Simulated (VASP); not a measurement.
# FeNi3 (Pm-3m) in VASP: further runs

The runs below take FeNi3 through single point, with PBE, PBEsol.

Program: VASP 6.6.1. These are calculated values, not measurements. Logs are shortened: lines on timing, memory, paths and dates and some standing lists are left out, and cuts for length are marked.

**1. The cell of the first run**

The structure is cubic, space group Pm-3m (No. 221). Conventional cell: a = 3.497 Å, b = 3.497 Å, c = 3.497 Å, α = 90.00°, β = 90.00°, γ = 90.00°. Within 3.3 Å of Ni (site symmetry 4/mmm) lie 8 Ni at 2.47 Å and 4 Fe at 2.47 Å. Within 3.3 Å of Fe (site symmetry m-3m) lie 12 Ni at 2.47 Å.

**2. Single point, PBE, collinear spin, ferromagnetic start**

INCAR

```
SYSTEM = FeNi3
ALGO = Normal ; EDIFF = 1E-6
ENCUT = 690 ; GGA = PE
GGA_COMPAT = .FALSE. ; ISIF = 2
ISMEAR = -1 ; ISPIN = 2
LASPH = .TRUE. ; LCHARG = .FALSE.
LMAXMIX = 4 ; LORBIT = 11
LREAL = .FALSE. ; LWAVE = .FALSE.
MAGMOM = 1 1 1 3 ; NBANDS = 47
NELM = 200 ; PREC = Accurate
SIGMA = 0.05
```

KPOINTS

```
k-points
0
G
  8 8 8
  0 0 0
```

POSCAR

```
FeNi3
1.0
    3.4970887214      0.0000000000      0.0000000000
    0.0000000000      3.4970887214      0.0000000000
    0.0000000000      0.0000000000      3.4970887214
Ni Fe
3 1
Direct
    0.5000000000      0.5000000000      0.0000000000
    0.5000000000      0.0000000000      0.5000000000
    0.0000000000      0.5000000000      0.5000000000
    0.0000000000      0.0000000000      0.0000000000
```

Potentials or basis: VASP PAW PBE potentials, release 64 (Ni_sv_GW, Fe_sv).

Started as:

```console
$ cat potpaw_PBE.64/Ni_sv_GW/POTCAR potpaw_PBE.64/Fe_sv/POTCAR > POTCAR
$ mpirun -np 1 vasp_std > vasp.out
```

OUTCAR:

```text
SYSTEM = FeNi3
   EDIFF = 1E-6
   ENCUT = 690
   GGA = PE
   ISIF = 2
   ISMEAR = -1
   ISPIN = 2
   LASPH = .TRUE.
   LORBIT = 11
   LREAL = .FALSE.
   NELM = 200
   PREC = Accurate

 ion  position               nearest neighbor table
   1  0.500  0.500  0.000-   2 2.47   3 2.47   4 2.47   2 2.47   3 2.47   2 2.47   4 2.47   2 2.47
                             3 2.47   4 2.47   3 2.47   4 2.47
   2  0.500  0.000  0.500-   1 2.47   3 2.47   4 2.47   1 2.47   4 2.47   1 2.47   3 2.47   1 2.47
                             3 2.47   4 2.47   4 2.47   3 2.47
   3  0.000  0.500  0.500-   1 2.47   2 2.47   4 2.47   1 2.47   4 2.47   2 2.47   4 2.47   4 2.47
                             1 2.47   2 2.47   1 2.47   2 2.47
   4  0.000  0.000  0.000-   1 2.47   2 2.47   3 2.47   2 2.47   3 2.47   1 2.47   3 2.47   3 2.47
                             1 2.47   2 2.47   2 2.47   1 2.47

  LATTYP: Found a simple cubic cell.
 ALAT       =     3.4970887214

  Lattice vectors:

 A1 = (   3.4970887214,   0.0000000000,   0.0000000000)
 A2 = (   0.0000000000,   3.4970887214,   0.0000000000)
 A3 = (   0.0000000000,   0.0000000000,   3.4970887214)

Analysis of symmetry for initial positions (statically):
=====================================================================
 Subroutine PRICEL returns:
 Original cell was already a primitive cell.

 Routine SETGRP: Setting up the symmetry group for a
 simple cubic supercell.

 Subroutine GETGRP returns: Found 48 space group operations
 (whereof 48 operations were pure point group operations)
 out of a pool of 48 trial point group operations.

The static configuration has the point symmetry O_h .

Analysis of symmetry for dynamics (positions and initial velocities):
=====================================================================
 Subroutine PRICEL returns:
 Original cell was already a primitive cell.

 Routine SETGRP: Setting up the symmetry group for a
 simple cubic supercell.

 Subroutine GETGRP returns: Found 48 space group operations
 (whereof 48 operations were pure point group operations)
 out of a pool of 48 trial point group operations.

The dynamic configuration has the point symmetry O_h .

Analysis of structural, dynamic, and magnetic symmetry:
=====================================================================
 Subroutine PRICEL returns:
 Original cell was already a primitive cell.

 Routine SETGRP: Setting up the symmetry group for a
 simple cubic supercell.

 Subroutine GETGRP returns: Found 48 space group operations
 (whereof 48 operations were pure point group operations)
 out of a pool of 48 trial point group operations.

The overall configuration has the point symmetry O_h .

 Subroutine INISYM returns: Found 48 space group operations
 (whereof 48 operations are pure point group operations),
 and found     1 'primitive' translations

----------------------------------------------------------------------------------------

                                     Primitive cell

  volume of cell :      42.7681

  direct lattice vectors                    reciprocal lattice vectors
     3.497088721  0.000000000  0.000000000     0.285952139  0.000000000  0.000000000
     0.000000000  3.497088721  0.000000000     0.000000000  0.285952139  0.000000000
     0.000000000  0.000000000  3.497088721     0.000000000  0.000000000  0.285952139

  length of vectors
     3.497088721  3.497088721  3.497088721     0.285952139  0.285952139  0.285952139

  position of ions in fractional coordinates (direct lattice)
     0.500000000  0.500000000  0.000000000
     0.500000000  0.000000000  0.500000000
     0.000000000  0.500000000  0.500000000
     0.000000000  0.000000000  0.000000000

  ion indices of the primitive-cell ions
   primitive index   ion index
                 1           1
                 2           2
                 3           3
                 4           4

----------------------------------------------------------------------------------------

 KPOINTS: k-points

Automatic generation of k-mesh.
 Grid dimensions read from file:
 generate k-points for:    8    8    8

 Generating k-lattice:

  Cartesian coordinates                     Fractional coordinates (reciprocal lattice)
[... 20 lines left out ...]
  0.375000  0.000000  0.000000      6.000000
  0.500000  0.000000  0.000000      3.000000
  0.125000  0.125000  0.000000     12.000000
[... 16 lines left out ...]
  0.375000  0.375000  0.125000     24.000000
  0.500000  0.375000  0.125000     24.000000
 [... further k-points ...]
   k-points           NKPTS =     35   k-points in BZ     NKDIM =     35   number of bands    NBANDS=     47
   number of dos      NEDOS =    301   number of ions     NIONS =      4
   total plane-waves  NPLWV =  27000
   dimension x,y,z NGX =    30 NGY =   30 NGZ =   30
   dimension x,y,z NGXF=    60 NGYF=   60 NGZF=   60
   ions per type =               3   1
   NGX,Y,Z   is equivalent  to a cutoff of  14.26, 14.26, 14.26 a.u.
[... 17 lines left out ...]
   ISIF   =      2    stress and relaxation
   ISYM   =      2    0-nonsym 1-usesym 2-fastsym
   POTIM  = 0.5000    time-step for ionic-motion
   TEBEG  =    0.0;   TEEND  =   0.0 temperature during run
   PSTRESS=    0.0 pullay stress
   NELECT =      70.0000    total number of electrons
   NUPDOWN=      -1.0000    fix difference up-down
   EMIN   =  10.00;   EMAX   =-10.00  energy-range for DOS
   EFERMI =   0.00;   METHOD = LEGACY
   ISMEAR =    -1;   SIGMA  =   0.05  broadening in eV -4-tet -1-fermi 0-gaus
   EFERMI_NEDOS =   21; number of points for ismear=-14 and -15
   IALGO  =     38    algorithm
   IMIX   =      4    mixing-type and parameters
     AMIX     =   0.40;   BMIX     =  1.00
     AMIX_MAG =   1.60;   BMIX_MAG =  1.00
  volume/ion in A,a.u.               =      10.69        72.15
  Fermi-wavevector in a.u.,A,eV,Ry     =   1.929305  3.645858 50.643841  3.722217
  Thomas-Fermi vector in A             =   2.961790
   LORBIT       =     11    0 simple, 1 ext, 2 COOP (PROOUT), +10 PAW based schemes
   GGA     = PE    functional components
   LHFCALC =     F    Hartree Fock is set to
   AEXX    =    0.0000 exact exchange contribution
   IVDW    =     0    specifies the selected vdW correction
   LEPSILON=     F    determine dielectric tensor
   LRPA    =     F    only Hartree local field effects (RPA)
 spin polarized calculation
  energy-cutoff  :      690.00
  volume of cell :       42.77
 maximum number of plane-waves:      1791
 NGX is ok and might be reduce to    30

 number of electron      69.9999913 magnetization       4.7734657

 Free energy of the ion-electron system (eV)
  ---------------------------------------------------
  ext. energy  EPLUGINS =         0.00000000
  ---------------------------------------------------
  free energy    TOTEN  =       -27.94676305 eV

  energy without entropy =      -27.91940757  energy(sigma->0) =      -27.93308531

 E-fermi :   9.6310     XC(G=0): -14.0165

 val. band max:        9.6299139115   @ k =   0.0000   0.0000   0.0000
 cond. band min:       9.6331969511   @ k =   0.3750   0.1250   0.1250
 fundamental gap:      0.0032830396
 Fermi energy:         9.6310156980

 spin component 1

 k-point     1 :       0.0000    0.0000    0.0000
  band No.  band energies     occupation
      1     -94.2397      1.00000
      2     -94.2034      1.00000
      3     -94.2034      1.00000
      4     -79.5390      1.00000
      5     -54.6791      1.00000
      6     -54.6791      1.00000
[... 1189 lines left out ...]
     46      23.6983      0.00000
     47      26.2988      0.00000

 [... further k-points ...]

 spin component 2

 k-point     1 :       0.0000    0.0000    0.0000
  band No.  band energies     occupation
      1     -93.3462      1.00000
      2     -93.3087      1.00000
      3     -93.3087      1.00000
      4     -76.2085      1.00000
      5     -53.8153      1.00000
      6     -53.8153      1.00000
[... 1189 lines left out ...]
     46      24.1225      0.00000
     47      26.3264      0.00000

 [... further k-points ...]

------------------------ aborting loop because EDIFF is reached ----------------------------------------

  FORCE on cell =-STRESS in cart. coord.  units (eV):
  Direction    XX          YY          ZZ          XY          YZ          ZX
  --------------------------------------------------------------------------------------
  -------------------------------------------------------------------------------------
  Total        2.0829635      2.0829635      2.0829635      0.0000000     -0.0000000      0.0000000
  in kB       78.0319208     78.0319208     78.0319208      0.0000000     -0.0000000      0.0000000
  external PRESSURE =      78.0319208 kB  Pullay stress =       0.0000000 kB

 VOLUME and BASIS-vectors are now :
 -----------------------------------------------------------------------------
  energy-cutoff  :      690.00
  volume of cell :       42.77
      direct lattice vectors                 reciprocal lattice vectors
     3.497088721  0.000000000  0.000000000     0.285952139  0.000000000  0.000000000
     0.000000000  3.497088721  0.000000000     0.000000000  0.285952139  0.000000000
     0.000000000  0.000000000  3.497088721     0.000000000  0.000000000  0.285952139

 POSITION                                       TOTAL-FORCE (eV/Angst)
 -----------------------------------------------------------------------------------
      1.74854      1.74854      0.00000         0.000000      0.000000      0.000000
      1.74854      0.00000      1.74854         0.000000      0.000000      0.000000
      0.00000      1.74854      1.74854         0.000000      0.000000      0.000000
      0.00000      0.00000      0.00000         0.000000      0.000000      0.000000
 -----------------------------------------------------------------------------------
    total drift:                                0.000000      0.000000     -0.000000

  FREE ENERGIE OF THE ION-ELECTRON SYSTEM (eV)
  ---------------------------------------------------
  free  energy   TOTEN  =       -27.9467630492 eV

  energy  without entropy=      -27.9194075675  energy(sigma->0) =      -27.93308531

 total charge

# of ion       s       p       d       f       tot
--------------------------------------------------
    1        2.251   6.325   7.817   0.005  16.398
    2        2.251   6.325   7.817   0.005  16.398
    3        2.251   6.325   7.817   0.005  16.398
    4        2.188   6.037   5.471   0.000  13.697
--------------------------------------------------
tot          8.942  25.011  28.923   0.015  62.891

 magnetization (x)

# of ion       s       p       d       f       tot
--------------------------------------------------
    1       -0.006  -0.029   0.723   0.000   0.688
    2       -0.006  -0.029   0.723   0.000   0.688
    3       -0.006  -0.029   0.723   0.000   0.688
    4        0.010   0.007   2.767   0.000   2.784
--------------------------------------------------
tot         -0.008  -0.080   4.935   0.001   4.847
```

It took 5 min on 1 thread of AMD EPYC 7R13 (Zen 3), shared host; peak memory 0.28 GiB.

Results:

* Free energy: -27.9468 eV
* Pressure: 7.8 GPa
* Net moment: 4.77 μB per cell
* Site moments: Ni +0.69; Fe +2.78 μB
* Valence electrons inside the program's atomic spheres: Ni 16.40; Fe 13.70

Caveat: the cell stands under pressure.

**3. Single point, PBE, collinear spin, ferromagnetic start**

This run uses another cell than the first one, of 11.14 Å³/atom.

INCAR

```
PREC = Accurate
ENCUT = 690
EDIFF = 1E-6
ISMEAR = -1
SIGMA = 0.05
LREAL = False
LASPH = True
NELM = 200
ALGO = Normal
ISIF = 2
LWAVE = False
LCHARG = False
ISPIN = 2
MAGMOM = 1 1 1 3
LORBIT = 11
LMAXMIX = 4
GGA = PE
NBANDS = 47
GGA_COMPAT = False
```

KPOINTS

```
Automatic mesh
0
Gamma
  8 8 8
```

POSCAR

```
FeNi3
1.0
    3.5450000000      0.0000000000      0.0000000000
    0.0000000000      3.5450000000      0.0000000000
    0.0000000000      0.0000000000      3.5450000000
Ni Fe
3 1
Direct
    0.5000000000      0.5000000000      0.0000000000
    0.5000000000      0.0000000000      0.5000000000
    0.0000000000      0.5000000000      0.5000000000
    0.0000000000      0.0000000000      0.0000000000
```

Potentials or basis: VASP PAW PBE potentials, release 64 (Ni_sv_GW, Fe_sv).

Started as:

```console
$ cat potpaw_PBE.64/Ni_sv_GW/POTCAR potpaw_PBE.64/Fe_sv/POTCAR > POTCAR
$ mpirun -np 1 vasp_std > vasp.out
```

Run time: 5.9 min. Hardware: 1 thread of Intel Xeon Platinum 8259CL at 2.50GHz (Skylake/Cascade Lake), shared host; peak memory 0.32 GiB.

It converged, with:

```
Free energy                                           : -27.9952 eV
Pressure                                              : -1.2 GPa
Net moment                                            : 4.89 μB per cell
Site moments                                          : Ni +0.71; Fe +2.84 μB
Valence electrons inside the program's atomic spheres : Ni 16.36; Fe 13.67
```

Levels at points of the mesh, in eV from the Fermi level:
Spin up:
```tsv
k point	band 34	band 35	band 36	band 37	band 38	band 39	band 40	band 41
(0.00, 0.00, 0.00)	-0.73	-0.66	-0.66	-0.66	2.15	2.15	2.15	8.77
(0.50, 0.00, 0.00)	-1.57	-1.44	-1.07	-0.73	-0.66	7.40	7.40	7.45
(0.50, 0.50, 0.00)	-1.74	-1.56	-1.51	0.69	0.69	0.75	0.76	11.05
(0.50, 0.50, 0.50)	-0.83	-0.83	-0.83	-0.60	-0.60	-0.60	-0.47	5.35
```
Spin down:
| k point | band 29 | band 30 | band 31 | band 32 | band 33 | band 34 | band 35 | band 36 | band 37 | band 38 |
| --- | --- | --- | --- | --- | --- | --- | --- | --- | --- | --- |
| (0.00, 0.00, 0.00) | 0.02 | 0.31 | 0.31 | 0.31 | 1.02 | 1.02 | 1.28 | 1.28 | 1.28 | 2.17 |
| (0.50, 0.00, 0.00) | -0.95 | -0.95 | -0.86 | -0.40 | -0.11 | -0.11 | 0.31 | 0.53 | 0.64 | 1.26 |
| (0.50, 0.50, 0.00) | -1.22 | -1.22 | -1.19 | -0.80 | -0.65 | 0.19 | 0.19 | 0.42 | 1.40 | 1.40 |
| (0.50, 0.50, 0.50) | -0.59 | -0.56 | -0.56 | -0.56 | 0.09 | 0.09 | 0.09 | 0.82 | 0.82 | 0.82 |

**4. Single point, PBEsol, collinear spin, ferrimagnetic start**

This run uses another cell than the first one, of 11.14 Å³/atom.

INCAR

```
PREC = Accurate
ENCUT = 690
EDIFF = 1E-6
ISMEAR = -1
SIGMA = 0.05
LREAL = F
LASPH = T
NELM = 200
ALGO = Normal
ISIF = 2
LWAVE = F
LCHARG = F
ISPIN = 2
MAGMOM = 1 -1 1 -3
LORBIT = 11
LMAXMIX = 4
GGA = PS
NBANDS = 47
GGA_COMPAT = F
```

KPOINTS is that of step 3.

POSCAR is that of step 3.

Started as:

```console
$ cat potpaw_PBE.64/Ni_sv_GW/POTCAR potpaw_PBE.64/Fe_sv/POTCAR > POTCAR
$ mpirun -np 1 vasp_std > vasp.out
```

Wall time 17 min (1 thread of Intel Xeon Platinum 8124M at 3.00GHz (Skylake/Cascade Lake), shared host); peak memory 0.48 GiB.

Results (log left out):

```
Free energy                                           : -29.5021 eV
Pressure                                              : -18.6 GPa
Band gap on the k mesh                                : zero (filled and empty bands overlap)
Net moment                                            : 0.00 μB per cell
Valence electrons inside the program's atomic spheres : Ni 16.34; Fe 13.73
```

Levels at points of the mesh, in eV from the Fermi level:
Spin up:
| k point | band 31 | band 32 | band 33 | band 34 | band 35 | band 36 | band 37 | band 38 | band 39 | band 40 |
| --- | --- | --- | --- | --- | --- | --- | --- | --- | --- | --- |
| (0.00, 0.00, 0.00) | -0.04 | -0.04 | 0.33 | 0.33 | 0.64 | 0.64 | 0.64 | 2.43 | 2.43 | 2.43 |
| (0.50, 0.00, 0.00) | -1.07 | -0.67 | -0.67 | -0.60 | -0.30 | -0.05 | -0.04 | 0.62 | 7.88 | 7.88 |
| (0.00, 0.50, 0.00) | -1.07 | -0.67 | -0.67 | -0.60 | -0.30 | -0.05 | -0.04 | 0.62 | 7.88 | 7.88 |
| (0.50, 0.50, 0.00) | -1.39 | -1.07 | -0.97 | -0.50 | -0.41 | -0.41 | 1.21 | 1.21 | 1.82 | 1.94 |
| (0.50, 0.00, 0.50) | -1.39 | -1.07 | -0.97 | -0.50 | -0.41 | -0.41 | 1.21 | 1.21 | 1.82 | 1.94 |
| (0.50, 0.50, 0.50) | -0.25 | -0.25 | -0.24 | -0.24 | -0.24 | 0.29 | 0.29 | 0.29 | 0.35 | 0.35 |
Spin down:
| k point | band 32 | band 33 | band 34 | band 35 | band 36 | band 37 | band 38 | band 39 |
| --- | --- | --- | --- | --- | --- | --- | --- | --- |
| (0.00, 0.00, 0.00) | -0.04 | 0.33 | 0.33 | 0.64 | 0.64 | 0.64 | 2.43 | 2.43 |
| (0.50, 0.00, 0.00) | -0.67 | -0.67 | -0.60 | -0.30 | -0.05 | -0.04 | 0.62 | 7.88 |
| (0.00, 0.50, 0.00) | -0.67 | -0.67 | -0.60 | -0.30 | -0.05 | -0.04 | 0.62 | 7.88 |
| (0.50, 0.50, 0.00) | -1.07 | -0.96 | -0.50 | -0.41 | -0.41 | 1.21 | 1.21 | 1.82 |
| (0.50, 0.00, 0.50) | -1.07 | -0.96 | -0.50 | -0.41 | -0.41 | 1.21 | 1.21 | 1.82 |
| (0.50, 0.50, 0.50) | -0.25 | -0.24 | -0.24 | -0.24 | 0.29 | 0.29 | 0.29 | 0.35 |

Caveat: the cell stands under tension; the moments typed at the start vanished in this run; the PAW data sets were made with another functional, which shifts forces and pressure a little.

**5. Single point, PBE, collinear spin, ferromagnetic start**

This run uses another cell than the first one, of 10.91 Å³/atom.

INCAR: that of step 4 with these lines changed.

```diff
@@ -11,8 +11,10 @@
 LWAVE = F
-LCHARG = F
+LCHARG = T
 ISPIN = 2
-MAGMOM = 1 -1 1 -3
+MAGMOM = 1 1 1 3
 LORBIT = 11
 LMAXMIX = 4
-GGA = PS
+GGA = PE
+LELF = T
+LVHAR = T
 NBANDS = 47
```

KPOINTS

```
regular mesh
0
Gamma
  8 8 8
```

POSCAR

```
FeNi3
1.0
    3.5212073368      0.0000000000      0.0000000000
    0.0000000000      3.5212073368      0.0000000000
    0.0000000000      0.0000000000      3.5212073368
Ni Fe
3 1
Direct
    0.5000000000      0.5000000000      0.0000000000
    0.5000000000      0.0000000000      0.5000000000
    0.0000000000      0.5000000000      0.5000000000
    0.0000000000      0.0000000000      0.0000000000
```

Started as:

```console
$ cat potpaw_PBE.64/Ni_sv_GW/POTCAR potpaw_PBE.64/Fe_sv/POTCAR > POTCAR
$ mpirun -np 1 vasp_std > vasp.out
```

Wall time 3.7 min (1 thread of Intel Xeon 6975P-C (Granite Rapids), shared host); peak memory 0.31 GiB.

It converged, with:

| Quantity | Value |
| --- | --- |
| Free energy | -27.9828 eV |
| Pressure | 2.9 GPa |
| Net moment | 4.83 μB per cell |
| Site moments | Ni +0.70; Fe +2.81 μB |
| Valence electrons inside the program's atomic spheres | Ni 16.38; Fe 13.68 |

Levels at points of the mesh, in eV from the Fermi level:
Spin up:
| k point | band 34 | band 35 | band 36 | band 37 | band 38 | band 39 | band 40 | band 41 |
| --- | --- | --- | --- | --- | --- | --- | --- | --- |
| (0.00, 0.00, 0.00) | -0.70 | -0.65 | -0.65 | -0.65 | 2.16 | 2.16 | 2.16 | 8.96 |
| (0.50, 0.00, 0.00) | -1.60 | -1.43 | -1.08 | -0.70 | -0.65 | 7.53 | 7.53 | 7.57 |
| (0.50, 0.50, 0.00) | -1.75 | -1.57 | -1.53 | 0.73 | 0.73 | 0.80 | 0.82 | 11.21 |
| (0.50, 0.50, 0.50) | -0.82 | -0.82 | -0.82 | -0.63 | -0.63 | -0.63 | -0.51 | 5.51 |
Spin down:
```tsv
k point	band 29	band 30	band 31	band 32	band 33	band 34	band 35	band 36	band 37	band 38
(0.00, 0.00, 0.00)	0.01	0.31	0.31	0.31	1.03	1.03	1.30	1.30	1.30	2.19
(0.50, 0.00, 0.00)	-0.98	-0.98	-0.89	-0.42	-0.13	-0.13	0.31	0.52	0.64	1.28
(0.50, 0.50, 0.00)	-1.26	-1.26	-1.24	-0.83	-0.68	0.17	0.17	0.41	1.43	1.43
(0.50, 0.50, 0.50)	-0.63	-0.59	-0.59	-0.59	0.08	0.08	0.08	0.82	0.82	0.82
```

**6. Overview**

```csv
cell,gap on the mesh (eV),pressure (GPa),moment (μB)
"a = 3.497 Å, 4 atoms",none,7.8,4.77
"a = 3.545 Å, 4 atoms",none,-1.2,4.89
"a = 3.521 Å, 4 atoms",none,2.9,4.83
```

Alike in all rows: task single point; level PBE; potentials or basis VASP PAW PBE potentials, release 64 (Ni_sv_GW, Fe_sv); spin collinear, ferromagnetic start; k mesh 8 × 8 × 8; cutoff (eV) 690; smearing fermi-dirac 0.05 eV.

Caveats: the cell stands under pressure (at least some runs).

Absolute energies hang on the potentials; compare differences alone.
